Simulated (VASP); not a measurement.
# BRu4 (Im-3m) in VASP: single point with PBE

Aim: the single point of BRu4 with PBE.

Everything below comes from runs of VASP 6.6.1. Logs are shortened: lines on timing, memory, paths and dates and some standing lists are left out, and cuts for length are marked.

**1. The cell of the first run**

Symmetry: Im-3m, No. 229, cubic system. The conventional cell has a = 5.180 Å, b = 5.180 Å, c = 5.180 Å, α = 90.00°, β = 90.00°, γ = 90.00°. Within 3.0 Å of B (site symmetry m-3m) lie 8 Ru at 2.24 Å. Ru (site symmetry -3m) has 2 B at 2.24 Å and 6 Ru at 2.59 Å within 3.0 Å.

The cell was generated, and may not be a known phase.

**2. Single point, PBE, collinear spin, ferromagnetic start**

Input file INCAR:

```
SYSTEM = BRu4
ALGO = Normal ; EDIFF = 1E-6
ENCUT = 500 ; GGA = PE
GGA_COMPAT = .FALSE. ; ISIF = 2
ISMEAR = 0 ; ISPIN = 2
LASPH = .TRUE. ; LCHARG = .FALSE.
LMAXMIX = 4 ; LORBIT = 11
LREAL = .FALSE. ; LWAVE = .FALSE.
MAGMOM = 0 1 1 1 1 ; NBANDS = 42
NELM = 200 ; PREC = Accurate
SIGMA = 0.1
```

Input file KPOINTS:

```
k-points
0
G
  6 6 6
  0 0 0
```

Input file POSCAR:

```
BRu4
1.0
   -2.5898957499      2.5898957499      2.5898957499
    2.5898957499     -2.5898957499      2.5898957499
    2.5898957499      2.5898957499     -2.5898957499
B Ru
1 4
Direct
    0.0000000000      0.0000000000      0.0000000000
    0.5000000000      0.5000000000      0.5000000000
    0.5000000000      0.0000000000      0.0000000000
    0.0000000000      0.0000000000      0.5000000000
    0.0000000000      0.5000000000      0.0000000000
```

Potentials or basis: VASP PAW PBE potentials, release 64 (B, Ru_pv).

Run with:

```console
$ cat potpaw_PBE.64/B/POTCAR potpaw_PBE.64/Ru_pv/POTCAR > POTCAR
$ mpirun -np 1 vasp_std > vasp.out
```

OUTCAR:

```text
SYSTEM = BRu4
   EDIFF = 1E-6
   ENCUT = 500
   GGA = PE
   ISIF = 2
   ISMEAR = 0
   ISPIN = 2
   LASPH = .TRUE.
   LORBIT = 11
   LREAL = .FALSE.
   NELM = 200
   PREC = Accurate

 ion  position               nearest neighbor table
   1  0.000  0.000  0.000-   2 2.24   3 2.24   4 2.24   5 2.24   4 2.24   5 2.24   3 2.24   2 2.24

   2  0.500  0.500  0.500-   1 2.24   1 2.24   4 2.59   5 2.59   3 2.59   5 2.59   4 2.59   3 2.59

   3  0.500  0.000  0.000-   1 2.24   1 2.24   4 2.59   5 2.59   2 2.59   2 2.59   4 2.59   5 2.59

   4  0.000  0.000  0.500-   1 2.24   1 2.24   3 2.59   5 2.59   2 2.59   5 2.59   3 2.59   2 2.59

   5  0.000  0.500  0.000-   1 2.24   1 2.24   3 2.59   4 2.59   2 2.59   4 2.59   2 2.59   3 2.59

  LATTYP: Found a body centered cubic cell.
 ALAT       =     5.1797914998

  Lattice vectors:

 A1 = (  -2.5898957499,   2.5898957499,   2.5898957499)
 A2 = (   2.5898957499,  -2.5898957499,   2.5898957499)
 A3 = (   2.5898957499,   2.5898957499,  -2.5898957499)

Analysis of symmetry for initial positions (statically):
=====================================================================
 Subroutine PRICEL returns:
 Original cell was already a primitive cell.

 Routine SETGRP: Setting up the symmetry group for a
 body centered cubic supercell.

 Subroutine GETGRP returns: Found 48 space group operations
 (whereof 48 operations were pure point group operations)
 out of a pool of 48 trial point group operations.

The static configuration has the point symmetry O_h .

Analysis of symmetry for dynamics (positions and initial velocities):
=====================================================================
 Subroutine PRICEL returns:
 Original cell was already a primitive cell.

 Routine SETGRP: Setting up the symmetry group for a
 body centered cubic supercell.

 Subroutine GETGRP returns: Found 48 space group operations
 (whereof 48 operations were pure point group operations)
 out of a pool of 48 trial point group operations.

The dynamic configuration has the point symmetry O_h .

Analysis of structural, dynamic, and magnetic symmetry:
=====================================================================
 Subroutine PRICEL returns:
 Original cell was already a primitive cell.

 Routine SETGRP: Setting up the symmetry group for a
 body centered cubic supercell.

 Subroutine GETGRP returns: Found 48 space group operations
 (whereof 48 operations were pure point group operations)
 out of a pool of 48 trial point group operations.

The overall configuration has the point symmetry O_h .

 Subroutine INISYM returns: Found 48 space group operations
 (whereof 48 operations are pure point group operations),
 and found     1 'primitive' translations

----------------------------------------------------------------------------------------

                                     Primitive cell

  volume of cell :      69.4875

  direct lattice vectors                    reciprocal lattice vectors
    -2.589895750  2.589895750  2.589895750     0.000000000  0.193057964  0.193057964
     2.589895750 -2.589895750  2.589895750     0.193057964  0.000000000  0.193057964
     2.589895750  2.589895750 -2.589895750     0.193057964  0.193057964  0.000000000

  length of vectors
     4.485831025  4.485831025  4.485831025     0.273025191  0.273025191  0.273025191

  position of ions in fractional coordinates (direct lattice)
     0.000000000  0.000000000  0.000000000
     0.500000000  0.500000000  0.500000000
     0.500000000  0.000000000  0.000000000
     0.000000000  0.000000000  0.500000000
     0.000000000  0.500000000  0.000000000

  ion indices of the primitive-cell ions
   primitive index   ion index
                 1           1
                 2           2
                 3           3
                 4           4
                 5           5

[... 23 lines left out ...]

 Found     16 irreducible k-points:

 Following reciprocal coordinates:
            Coordinates               Weight
  0.000000  0.000000  0.000000      1.000000
  0.166667  0.000000  0.000000     12.000000
  0.333333  0.000000  0.000000     12.000000
  0.500000  0.000000  0.000000      6.000000
  0.166667  0.166667  0.000000     24.000000
  0.333333  0.166667  0.000000     48.000000
[... 8 lines left out ...]
  0.500000  0.500000  0.333333     12.000000
  0.500000  0.500000  0.500000      1.000000
   k-points           NKPTS =     16   k-points in BZ     NKDIM =     16   number of bands    NBANDS=     42
   number of dos      NEDOS =    301   number of ions     NIONS =      5
   total plane-waves  NPLWV =  46656
   dimension x,y,z NGX =    36 NGY =   36 NGZ =   36
   dimension x,y,z NGXF=    72 NGYF=   72 NGZF=   72
   ions per type =               1   4
   NGX,Y,Z   is equivalent  to a cutoff of  13.34, 13.34, 13.34 a.u.
   NGXF,Y,Z  is equivalent  to a cutoff of  26.68, 26.68, 26.68 a.u.
 SYSTEM =  BRu4
   PREC   = accura    normal or accurate (medium, high low for compatibility)
   ISTART =      0    job   : 0-new  1-cont  2-samecut
   ICHARG =      2    charge: 1-file 2-atom 10-const
   ISPIN  =      2    spin polarized calculation?
   LNONCOLLINEAR =      F non collinear calculations
   LSORBIT =      F    spin-orbit coupling
   LASPH  =      T    aspherical Exc in radial PAW
   ENCUT  =  500.0 eV  36.75 Ry    6.06 a.u.   8.18  8.18  8.18*2*pi/ulx,y,z
   NELM   =    200;   NELMIN=  2; NELMDL= -5     # of ELM steps
   EDIFF  = 0.1E-05   stopping-criterion for ELM
   LREAL  =      F    real-space projection
   EDIFFG = 0.1E-04   stopping-criterion for IOM
   NSW    =      0    number of steps for IOM
   IBRION =     -1    ionic relax: 0-MD 1-quasi-New 2-CG
   NFREE  =      0    steps in history (QN), initial steepest desc. (CG)
   ISIF   =      2    stress and relaxation
   ISYM   =      2    0-nonsym 1-usesym 2-fastsym
   POTIM  = 0.5000    time-step for ionic-motion
   TEBEG  =    0.0;   TEEND  =   0.0 temperature during run
   PSTRESS=    0.0 pullay stress
   NELECT =      59.0000    total number of electrons
   NUPDOWN=      -1.0000    fix difference up-down
   EMIN   =  10.00;   EMAX   =-10.00  energy-range for DOS
   EFERMI =   0.00;   METHOD = LEGACY
   ISMEAR =     0;   SIGMA  =   0.10  broadening in eV -4-tet -1-fermi 0-gaus
   EFERMI_NEDOS =   21; number of points for ismear=-14 and -15
   IALGO  =     38    algorithm
   IMIX   =      4    mixing-type and parameters
     AMIX     =   0.40;   BMIX     =  1.00
     AMIX_MAG =   1.60;   BMIX_MAG =  1.00
  volume/ion in A,a.u.               =      13.90        93.78
  Fermi-wavevector in a.u.,A,eV,Ry     =   1.550208  2.929468 32.696758  2.403144
  Thomas-Fermi vector in A             =   2.654904
   LORBIT       =     11    0 simple, 1 ext, 2 COOP (PROOUT), +10 PAW based schemes
   GGA     = PE    functional components
   LHFCALC =     F    Hartree Fock is set to
   AEXX    =    0.0000 exact exchange contribution
   IVDW    =     0    specifies the selected vdW correction
   LEPSILON=     F    determine dielectric tensor
   LRPA    =     F    only Hartree local field effects (RPA)
 spin polarized calculation
 Gauss-broadening in eV      SIGMA  =   0.10
  energy-cutoff  :      500.00
  volume of cell :       69.49
 maximum number of plane-waves:      1830
 NGX is ok and might be reduce to    36

 number of electron      58.9999986 magnetization       1.2137918

 Free energy of the ion-electron system (eV)
  ---------------------------------------------------
  ext. energy  EPLUGINS =         0.00000000
  ---------------------------------------------------
  free energy    TOTEN  =       -39.89829201 eV

  energy without entropy =      -39.85428742  energy(sigma->0) =      -39.87628971

 E-fermi :  10.1082     XC(G=0): -12.9856

 val. band max:       10.1053776318   @ k =   0.3333   0.1667   0.1667
 cond. band min:      10.1219137727   @ k =   0.3333   0.1667   0.0000
 fundamental gap:      0.0165361409
 Fermi energy:        10.1081974839

 spin component 1

 k-point     1 :       0.0000    0.0000    0.0000
  band No.  band energies     occupation
      1     -33.1633      1.00000
      2     -33.1633      1.00000
      3     -33.1633      1.00000
      4     -33.0609      1.00000
      5     -33.0609      1.00000
      6     -33.0609      1.00000
[... 693 lines left out ...]
     40      20.8215      0.00000
     41      20.8215      0.00000
 Fermi energy:        10.1081974839

 spin component 2

 k-point     1 :       0.0000    0.0000    0.0000
  band No.  band energies     occupation
      1     -32.9571      1.00000
      2     -32.9571      1.00000
      3     -32.9571      1.00000
      4     -32.8322      1.00000
      5     -32.8322      1.00000
      6     -32.8322      1.00000
[... 693 lines left out ...]
     40      20.9136      0.00000
     41      20.9136      0.00000
 [bands above 41 left out]

------------------------ aborting loop because EDIFF is reached ----------------------------------------

  FORCE on cell =-STRESS in cart. coord.  units (eV):
  Direction    XX          YY          ZZ          XY          YZ          ZX
  --------------------------------------------------------------------------------------
  -------------------------------------------------------------------------------------
  Total        0.1738515      0.1738515      0.1738515      0.0000000     -0.0000000      0.0000000
  in kB        4.0085021      4.0085021      4.0085021      0.0000000     -0.0000000      0.0000000
  external PRESSURE =       4.0085021 kB  Pullay stress =       0.0000000 kB

 VOLUME and BASIS-vectors are now :
 -----------------------------------------------------------------------------
  energy-cutoff  :      500.00
  volume of cell :       69.49
      direct lattice vectors                 reciprocal lattice vectors
    -2.589895750  2.589895750  2.589895750     0.000000000  0.193057964  0.193057964
     2.589895750 -2.589895750  2.589895750     0.193057964  0.000000000  0.193057964
     2.589895750  2.589895750 -2.589895750     0.193057964  0.193057964  0.000000000

 POSITION                                       TOTAL-FORCE (eV/Angst)
 -----------------------------------------------------------------------------------
      0.00000      0.00000      0.00000         0.000000      0.000000      0.000000
      1.29495      1.29495      1.29495         0.000000     -0.000000     -0.000000
     -1.29495      1.29495      1.29495         0.000000      0.000000      0.000000
      1.29495      1.29495     -1.29495         0.000000     -0.000000      0.000000
      1.29495     -1.29495      1.29495        -0.000000      0.000000     -0.000000
 -----------------------------------------------------------------------------------
    total drift:                                0.000000     -0.000000      0.000000

  FREE ENERGIE OF THE ION-ELECTRON SYSTEM (eV)
  ---------------------------------------------------
  free  energy   TOTEN  =       -39.8982920074 eV

  energy  without entropy=      -39.8542874188  energy(sigma->0) =      -39.87628971

 total charge

# of ion       s       p       d       tot
------------------------------------------
    1        0.716   1.142   0.000   1.858
    2        0.382   6.244   6.032  12.658
    3        0.382   6.244   6.032  12.658
    4        0.382   6.244   6.032  12.658
    5        0.382   6.244   6.032  12.658
--------------------------------------------------
tot          2.244  26.117  24.130  52.490

 magnetization (x)

# of ion       s       p       d       tot
------------------------------------------
    1       -0.002  -0.002   0.000  -0.003
    2        0.004   0.006   0.277   0.287
    3        0.004   0.006   0.277   0.287
    4        0.004   0.006   0.277   0.287
    5        0.004   0.006   0.277   0.287
--------------------------------------------------
tot          0.016   0.021   1.107   1.144
```

Wall time 94 s (1 thread of Intel Xeon 8481C, shared host); peak memory 0.27 GiB.

What came out:

* Free energy: -39.8983 eV
* Pressure: 0.4 GPa
* Net moment: 1.21 μB per cell
* Site moments: B -0.00; Ru +0.29 μB
* Valence electrons inside the program's atomic spheres: B 1.86; Ru 12.66

Caveat: a moment this small can come from the mesh or the smearing.
